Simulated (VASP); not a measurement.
Input of a VASP 6.6.1 run:

The input INCAR:

```
  ALGO = Normal
  DIPOL = 0.5 0.5 0.632
  EDIFF = 1E-6
  ENCUT = 400
  GGA = PE
  GGA_COMPAT = F
  IDIPOL = 3
  ISIF = 2
  ISMEAR = 0
  IVDW = 13
  LASPH = T
  LCHARG = F
  LDIPOL = T
  LREAL = F
  LWAVE = F
  NBANDS = 12
  NELM = 120
  NELMDL = -8
  PREC = Accurate
  SIGMA = 0.04
```

File KPOINTS:

```
k-points
0
Gamma
  12 12 1
```

File POSCAR:

```
As
1.0
    3.5953302845      0.0000000000      0.0000000000
   -1.7976651423      3.1136473614      0.0000000000
    0.0000000000      0.0000000000     22.4800000000
As
2
Direct
    0.0000000000      0.0000000000      0.6007127356
    0.6666666667      0.3333333333      0.6625186871
```

Potentials or basis: VASP PAW PBE potentials, release 64 (As).

Launch:

```sh
$ cat potpaw_PBE.64/As/POTCAR > POTCAR
$ mpirun -np 1 vasp_std > vasp.out
```

Problem. Estimate the largest force.

Solution. 0.097 eV/Å.

Problem. What does it give for the band gap on the k mesh?

Solution. 1.63 eV (least direct gap 1.98 eV).

Problem. Estimate the dispersion energy per atom.

Solution. -0.244 eV.

Forces on the atoms (eV/Å):
```
As   0.000  0.000 -0.097
As   0.000  0.000  0.097
```

Run time: the PBE+D4 single point behind this (2 atoms in its input) took 65 s (wall time) on one MPI rank of Intel Xeon (Emerald Rapids). The host was shared, so the time is rough.
